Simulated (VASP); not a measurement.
# NaCl (Pm-3m) in VASP: single point with PBE

Aim: the single point of NaCl with PBE.

Program: VASP 6.6.1. These are calculated values, not measurements. Logs are shortened: lines on timing, memory, paths and dates and some standing lists are left out, and cuts for length are marked.

## (1) The cell of the first run

Symmetry: Pm-3m, No. 221, cubic system. Conventional cell: a = 2.860 Å, b = 2.860 Å, c = 2.860 Å, α = 90.00°, β = 90.00°, γ = 90.00°. Na (site symmetry m-3m) has 8 Cl at 2.48 Å and 6 Na at 2.86 Å within 3.3 Å. Within 3.3 Å of Cl (site symmetry m-3m) lie 8 Na at 2.48 Å and 6 Cl at 2.86 Å.

## (2) Single point, PBE

INCAR

```
PREC = Accurate
ENCUT = 500
EDIFF = 1E-6
ISMEAR = 1
SIGMA = 0.01
LREAL = F
LASPH = T
NELM = 120
ALGO = Normal
ISIF = 2
LWAVE = F
LCHARG = F
GGA = PE
NBANDS = 70
GGA_COMPAT = F
```

KPOINTS

```
regular mesh
0
Gamma
  2 2 2
```

POSCAR

```
NaCl
1.0
    5.7200000000      0.0000000000      0.0000000000
    0.0000000000      5.7200000000      0.0000000000
    0.0000000000      0.0000000000      5.7200000000
Na Cl
8 8
Direct
    0.0000000000      0.0000000000      0.0000000000
    0.0000000000      0.0000000000      0.5000000000
    0.0000000000      0.5000000000      0.0000000000
    0.0000000000      0.5000000000      0.5000000000
    0.5000000000      0.0000000000      0.0000000000
    0.5000000000      0.0000000000      0.5000000000
    0.5000000000      0.5000000000      0.0000000000
    0.5000000000      0.5000000000      0.5000000000
    0.2500000000      0.2500000000      0.2500000000
    0.2500000000      0.2500000000      0.7500000000
    0.2500000000      0.7500000000      0.2500000000
    0.2500000000      0.7500000000      0.7500000000
    0.7500000000      0.2500000000      0.2500000000
    0.7500000000      0.2500000000      0.7500000000
    0.7500000000      0.7500000000      0.2500000000
    0.7500000000      0.7500000000      0.7500000000
```

Potentials or basis: VASP PAW PBE potentials, release 64 (Na_pv, Cl).

Started as:

```console
cat potpaw_PBE.64/Na_pv/POTCAR potpaw_PBE.64/Cl/POTCAR > POTCAR
mpirun -np 1 vasp_std > vasp.out
```

OUTCAR:

```text
PREC = Accurate
   ENCUT = 500
   EDIFF = 1E-6
   ISMEAR = 1
   LREAL = F
   LASPH = T
   NELM = 120
   ISIF = 2
   GGA = PE

 ion  position               nearest neighbor table
   1  0.000  0.000  0.000-   9 2.48  10 2.48  11 2.48  12 2.48  13 2.48  14 2.48  15 2.48  16 2.48

   2  0.000  0.000  0.500-   9 2.48  10 2.48  11 2.48  12 2.48  13 2.48  14 2.48  15 2.48  16 2.48

   3  0.000  0.500  0.000-   9 2.48  10 2.48  11 2.48  12 2.48  13 2.48  14 2.48  15 2.48  16 2.48

   4  0.000  0.500  0.500-   9 2.48  10 2.48  11 2.48  12 2.48  13 2.48  14 2.48  15 2.48  16 2.48

   5  0.500  0.000  0.000-   9 2.48  10 2.48  11 2.48  12 2.48  13 2.48  14 2.48  15 2.48  16 2.48

   6  0.500  0.000  0.500-   9 2.48  10 2.48  11 2.48  12 2.48  13 2.48  14 2.48  15 2.48  16 2.48

   7  0.500  0.500  0.000-   9 2.48  10 2.48  11 2.48  12 2.48  13 2.48  14 2.48  15 2.48  16 2.48

   8  0.500  0.500  0.500-   9 2.48  10 2.48  11 2.48  12 2.48  13 2.48  14 2.48  15 2.48  16 2.48

   9  0.250  0.250  0.250-   1 2.48   2 2.48   3 2.48   4 2.48   5 2.48   6 2.48   7 2.48   8 2.48

  10  0.250  0.250  0.750-   1 2.48   2 2.48   3 2.48   4 2.48   5 2.48   6 2.48   7 2.48   8 2.48

  11  0.250  0.750  0.250-   1 2.48   2 2.48   3 2.48   4 2.48   5 2.48   6 2.48   7 2.48   8 2.48

  12  0.250  0.750  0.750-   1 2.48   2 2.48   3 2.48   4 2.48   5 2.48   6 2.48   7 2.48   8 2.48

  13  0.750  0.250  0.250-   1 2.48   2 2.48   3 2.48   4 2.48   5 2.48   6 2.48   7 2.48   8 2.48

  14  0.750  0.250  0.750-   1 2.48   2 2.48   3 2.48   4 2.48   5 2.48   6 2.48   7 2.48   8 2.48

  15  0.750  0.750  0.250-   1 2.48   2 2.48   3 2.48   4 2.48   5 2.48   6 2.48   7 2.48   8 2.48

  16  0.750  0.750  0.750-   1 2.48   2 2.48   3 2.48   4 2.48   5 2.48   6 2.48   7 2.48   8 2.48

  LATTYP: Found a simple cubic cell.
 ALAT       =     5.7200000000

  Lattice vectors:

 A1 = (   5.7200000000,   0.0000000000,   0.0000000000)
 A2 = (   0.0000000000,   5.7200000000,   0.0000000000)
 A3 = (   0.0000000000,   0.0000000000,   5.7200000000)

Analysis of symmetry for initial positions (statically):
=====================================================================
 Subroutine PRICEL returns following result:

  LATTYP: Found a simple cubic cell.
 ALAT       =     2.8600000000

  Lattice vectors:

 A1 = (   2.8600000000,   0.0000000000,   0.0000000000)
 A2 = (   0.0000000000,   2.8600000000,   0.0000000000)
 A3 = (   0.0000000000,   0.0000000000,   2.8600000000)

   8 primitive cells build up your supercell.

 Routine SETGRP: Setting up the symmetry group for a
 simple cubic supercell.

 Subroutine GETGRP returns: Found 48 space group operations
 (whereof 48 operations were pure point group operations)
 out of a pool of 48 trial point group operations.

The static configuration has the point symmetry O_h .

Analysis of symmetry for dynamics (positions and initial velocities):
=====================================================================
 Subroutine PRICEL returns following result:

  LATTYP: Found a simple cubic cell.
 ALAT       =     2.8600000000

  Lattice vectors:

 A1 = (   2.8600000000,   0.0000000000,   0.0000000000)
 A2 = (   0.0000000000,   2.8600000000,   0.0000000000)
 A3 = (   0.0000000000,   0.0000000000,   2.8600000000)

   8 primitive cells build up your supercell.

 Routine SETGRP: Setting up the symmetry group for a
 simple cubic supercell.

 Subroutine GETGRP returns: Found 48 space group operations
 (whereof 48 operations were pure point group operations)
 out of a pool of 48 trial point group operations.

The dynamic configuration has the point symmetry O_h .

 Subroutine INISYM returns: Found 48 space group operations
 (whereof 48 operations are pure point group operations),
 and found     8 'primitive' translations

----------------------------------------------------------------------------------------

                                     Primitive cell

  volume of cell :      23.3937

  direct lattice vectors                    reciprocal lattice vectors
     2.860000000  0.000000000  0.000000000     0.349650350  0.000000000  0.000000000
     0.000000000  2.860000000  0.000000000     0.000000000  0.349650350  0.000000000
     0.000000000  0.000000000  2.860000000     0.000000000  0.000000000  0.349650350

  length of vectors
     2.860000000  2.860000000  2.860000000     0.349650350  0.349650350  0.349650350

  position of ions in fractional coordinates (direct lattice)
     0.000000000  0.000000000  0.000000000
     0.500000000  0.500000000  0.500000000

  ion indices of the primitive-cell ions
   primitive index   ion index
                 1           1
                 2           9

----------------------------------------------------------------------------------------

 KPOINTS: regular mesh

Automatic generation of k-mesh.
 Grid dimensions read from file:
 generate k-points for:    2    2    2

 Generating k-lattice:

  Cartesian coordinates                     Fractional coordinates (reciprocal lattice)
     0.087412587  0.000000000  0.000000000     0.500000000  0.000000000  0.000000000
     0.000000000  0.087412587  0.000000000     0.000000000  0.500000000  0.000000000
     0.000000000  0.000000000  0.087412587     0.000000000  0.000000000  0.500000000

  Length of vectors
     0.087412587  0.087412587  0.087412587

  Shift w.r.t. Gamma in fractional coordinates (k-lattice)
     0.000000000  0.000000000  0.000000000

 Subroutine IBZKPT returns following result:
 ===========================================

 Found      4 irreducible k-points:

 Following reciprocal coordinates:
            Coordinates               Weight
  0.000000  0.000000  0.000000      1.000000
  0.500000  0.000000  0.000000      3.000000
  0.500000  0.500000  0.000000      3.000000
  0.500000  0.500000  0.500000      1.000000
   k-points           NKPTS =      4   k-points in BZ     NKDIM =      4   number of bands    NBANDS=     70
   number of dos      NEDOS =    301   number of ions     NIONS =     16
   total plane-waves  NPLWV =  74088
   dimension x,y,z NGX =    42 NGY =   42 NGZ =   42
   dimension x,y,z NGXF=    84 NGYF=   84 NGZF=   84
   ions per type =               8   8
   NGX,Y,Z   is equivalent  to a cutoff of  12.21, 12.21, 12.21 a.u.
   NGXF,Y,Z  is equivalent  to a cutoff of  24.41, 24.41, 24.41 a.u.
 SYSTEM =  unknown system
   PREC   = accura    normal or accurate (medium, high low for compatibility)
   ISTART =      0    job   : 0-new  1-cont  2-samecut
   ICHARG =      2    charge: 1-file 2-atom 10-const
   ISPIN  =      1    spin polarized calculation?
   LNONCOLLINEAR =      F non collinear calculations
   LSORBIT =      F    spin-orbit coupling
   LASPH  =      T    aspherical Exc in radial PAW
   ENCUT  =  500.0 eV  36.75 Ry    6.06 a.u.  10.43 10.43 10.43*2*pi/ulx,y,z
   NELM   =    120;   NELMIN=  2; NELMDL= -5     # of ELM steps
   EDIFF  = 0.1E-05   stopping-criterion for ELM
   LREAL  =      F    real-space projection
   EDIFFG = 0.1E-04   stopping-criterion for IOM
   NSW    =      0    number of steps for IOM
   IBRION =     -1    ionic relax: 0-MD 1-quasi-New 2-CG
   NFREE  =      0    steps in history (QN), initial steepest desc. (CG)
   ISIF   =      2    stress and relaxation
   ISYM   =      2    0-nonsym 1-usesym 2-fastsym
   POTIM  = 0.5000    time-step for ionic-motion
   TEBEG  =    0.0;   TEEND  =   0.0 temperature during run
   PSTRESS=    0.0 pullay stress
   NELECT =     112.0000    total number of electrons
   NUPDOWN=      -1.0000    fix difference up-down
   EMIN   =  10.00;   EMAX   =-10.00  energy-range for DOS
   EFERMI =   0.00;   METHOD = LEGACY
   ISMEAR =     1;   SIGMA  =   0.01  broadening in eV -4-tet -1-fermi 0-gaus
   EFERMI_NEDOS =   21; number of points for ismear=-14 and -15
   IALGO  =     38    algorithm
   IMIX   =      4    mixing-type and parameters
     AMIX     =   0.40;   BMIX     =  1.00
     AMIX_MAG =   1.60;   BMIX_MAG =  1.00
  volume/ion in A,a.u.               =      11.70        78.93
  Fermi-wavevector in a.u.,A,eV,Ry     =   1.379595  2.607056 25.895713  1.903281
  Thomas-Fermi vector in A             =   2.504550
   LORBIT       =      0    0 simple, 1 ext, 2 COOP (PROOUT), +10 PAW based schemes
   GGA     = PE    functional components
   LHFCALC =     F    Hartree Fock is set to
   AEXX    =    0.0000 exact exchange contribution
   IVDW    =     0    specifies the selected vdW correction
   LEPSILON=     F    determine dielectric tensor
   LRPA    =     F    only Hartree local field effects (RPA)
 non-spin polarized calculation
 Methfessel and Paxton  Order N= 1 SIGMA  =   0.01
  energy-cutoff  :      500.00
  volume of cell :      187.15
 maximum number of plane-waves:      4780
 NGX is ok and might be reduce to    42

 number of electron     112.0000026 magnetization

 Free energy of the ion-electron system (eV)
  ---------------------------------------------------
  ext. energy  EPLUGINS =         0.00000000
  ---------------------------------------------------
  free energy    TOTEN  =       -33.15460765 eV

  energy without entropy =      -33.15460765  energy(sigma->0) =      -33.15460765

 E-fermi :   6.9167     XC(G=0): -11.3632

 val. band max:        6.8362663328   @ k =   0.0000   0.0000   0.0000
 cond. band min:      11.2290020237   @ k =   0.0000   0.0000   0.0000
 fundamental gap:      4.3927356909
 Fermi energy:         6.9166993757

 k-point     1 :       0.0000    0.0000    0.0000
  band No.  band energies     occupation
      1     -16.3392      2.00000
      2     -16.3392      2.00000
      3     -16.3392      2.00000
      4     -16.1644      2.00000
      5     -16.1644      2.00000
      6     -16.1644      2.00000
[... 60 lines left out ...]
     67      16.1061      0.00000
     68      16.1117      0.00000

 k-point     2 :       0.5000    0.0000    0.0000
  band No.  band energies     occupation
      1     -16.2520      2.00000
      2     -16.2520      2.00000
      3     -16.2520      2.00000
      4     -16.2520      2.00000
      5     -16.1345      2.00000
      6     -16.1345      2.00000
[... 60 lines left out ...]
     67      15.3003      0.00000
     68      15.3003      0.00000

 k-point     3 :       0.5000    0.5000    0.0000
  band No.  band energies     occupation
      1     -16.1899      2.00000
      2     -16.1899      2.00000
      3     -16.1899      2.00000
      4     -16.1899      2.00000
      5     -16.1179      2.00000
      6     -16.1179      2.00000
[... 60 lines left out ...]
     67      15.4467      0.00000
     68      15.4468      0.00000

 k-point     4 :       0.5000    0.5000    0.5000
  band No.  band energies     occupation
      1     -16.0890      2.00000
      2     -16.0890      2.00000
      3     -16.0890      2.00000
      4     -16.0890      2.00000
      5     -16.0890      2.00000
      6     -16.0890      2.00000
[... 60 lines left out ...]
     67      16.7614      0.00000
     68      16.7614      0.00000
 [bands above 68 left out]

------------------------ aborting loop because EDIFF is reached ----------------------------------------

  FORCE on cell =-STRESS in cart. coord.  units (eV):
  Direction    XX          YY          ZZ          XY          YZ          ZX
  --------------------------------------------------------------------------------------
  -------------------------------------------------------------------------------------
  Total       77.3441338     77.3441338     77.3441338     -0.0000000     -0.0000000      0.0000000
  in kB      662.1400788    662.1400788    662.1400788     -0.0000000     -0.0000000      0.0000000
  external PRESSURE =     662.1400788 kB  Pullay stress =       0.0000000 kB

 VOLUME and BASIS-vectors are now :
 -----------------------------------------------------------------------------
  energy-cutoff  :      500.00
  volume of cell :      187.15
      direct lattice vectors                 reciprocal lattice vectors
     5.720000000  0.000000000  0.000000000     0.174825175  0.000000000  0.000000000
     0.000000000  5.720000000  0.000000000     0.000000000  0.174825175  0.000000000
     0.000000000  0.000000000  5.720000000     0.000000000  0.000000000  0.174825175

 POSITION                                       TOTAL-FORCE (eV/Angst)
 -----------------------------------------------------------------------------------
      0.00000      0.00000      0.00000        -0.000000     -0.000000     -0.000000
      0.00000      0.00000      2.86000        -0.000000     -0.000000      0.000000
      0.00000      2.86000      0.00000        -0.000000      0.000000     -0.000000
      0.00000      2.86000      2.86000         0.000000     -0.000000      0.000000
      2.86000      0.00000      0.00000        -0.000000     -0.000000     -0.000000
      2.86000      0.00000      2.86000         0.000000      0.000000      0.000000
[... 8 lines left out ...]
      4.29000      4.29000      1.43000         0.000000     -0.000000      0.000000
      4.29000      4.29000      4.29000         0.000000     -0.000000      0.000000
 -----------------------------------------------------------------------------------
    total drift:                                0.000000      0.000000     -0.000000

  FREE ENERGIE OF THE ION-ELECTRON SYSTEM (eV)
  ---------------------------------------------------
  free  energy   TOTEN  =       -33.1546076537 eV

  energy  without entropy=      -33.1546076537  energy(sigma->0) =      -33.15460765
```

Run time: 37 s. Hardware: 1 thread of Intel Xeon Platinum 8375C at 2.90GHz (Ice Lake), shared host; peak memory 0.26 GiB.

Results:

```yaml
Free_energy: -33.1546 eV
Pressure: 66.2 GPa
Band_gap_on_the_k_mesh: 4.39 eV
```

Caveat: the k points lie up to 0.55 Å⁻¹ apart.
